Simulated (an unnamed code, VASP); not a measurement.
ZrB2: VASP beside the unnamed code

Contents of INCAR:

```
SYSTEM = ZrB2
ALGO = Normal
EDIFF = 1E-6
EDIFFG = -0.04
ENCUT = 600
GGA = PE
IBRION = 2
ISIF = 3
ISMEAR = 0
LASPH = .True.
LCHARG = .False.
LREAL = .False.
LWAVE = .False.
NELM = 80
NSW = 90
PREC = Accurate
SIGMA = 0.1
```

The input KPOINTS:

```
k-points
0
Gamma
  6 6 6
  0 0 0
```

POSCAR

```
ZrB2
1.0
   -2.6536669143      2.6536669143      2.2089154102
    2.6536669143     -2.6536669143      2.2089154102
    2.6536669143      2.6536669143     -2.2089154102
Zr B
2 4
Direct
    0.2500000000      0.2500000000      0.0000000000
    0.7500000000      0.7500000000      0.0000000000
    0.6670000000      0.1670000000      0.8340000000
    0.1670000000      0.3330000000      0.5000000000
    0.3330000000      0.8330000000      0.1660000000
    0.8330000000      0.6670000000      0.5000000000
```

Input for the unnamed code:

```yaml
crystal:
  lattice:
    - [-2.6536669143, 2.6536669143, 2.2089154102]
    - [2.6536669143, -2.6536669143, 2.2089154102]
    - [2.6536669143, 2.6536669143, -2.2089154102]
  atoms:
    - { symbol: Zr, position: [0.25, 0.25, 0.0] }
    - { symbol: Zr, position: [0.75, 0.75, 0.0] }
    - { symbol: B, position: [0.667, 0.167, 0.834] }
    - { symbol: B, position: [0.167, 0.333, 0.5] }
    - { symbol: B, position: [0.333, 0.833, 0.166] }
    - { symbol: B, position: [0.833, 0.667, 0.5] }
basis:
  ecutwfc: 420
kpoints:
  mp_grid: { grid: [6, 6, 6] }
hamiltonian:
  xc: pbe
scf:
  occupations: { method: gaussian, width: 0.1 }
  lower_state_search: "off"
output:
  forces: true
  stress: true
  eigenvalues: true
relax:
  adjacent_minimum: "off"
  f_tol: 0.04
  max_steps: 70
  cell: { stress_tol: 0.4 }
```

Alike in both runs: task relaxation of cell and atoms; functional PBE; k mesh 6 × 6 × 6; occupations gaussian, width 0.1 eV; no spin polarisation.

|  | VASP | unnamed code |
| --- | --- | --- |
| version | VASP 6.6.1 | unnamed code |
| potentials or method | VASP PAW PBE potentials, release 64 (Zr_sv, B), cutoff 600 eV | scalar-relativistic, plane waves, PAW |
| valence electrons in the cell | 36 | 36 |

```csv
,VASP,unnamed code,unnamed code less VASP
"gap on the k mesh at the Fermi level, each at its own relaxed structure (eV)",none,none,-
relaxed volume (Å³/atom),12.35,12.34,-0.012
relaxed length of the cell vector where the two differ most in proportion (Å),4.874,4.890,+0.0162
```

A gap of «none» marks a metal or a gap that the smearing closes.

Noted on VASP's run: the volume moved by over 15 %.

Cost of the runs:

|  | VASP | unnamed code |
| --- | --- | --- |
| wall time | not given | 127 s |
| run on | 1 core | 1 thread |
| processor | AMD EPYC 7R13 (Zen 3) | not recorded |
| launch command | `mpirun -np 1 vasp_std > vasp.out` | `dft run input.yaml --threads 1 --pin off --max-ram 2560MiB --backend cpu --events-out ev --progress --plain --runs-dir out` |

Each time is that of a single run on a shared host, so it is rough. The unnamed code's time covers its whole relaxation, of 22 steps. The unnamed code was a development build.
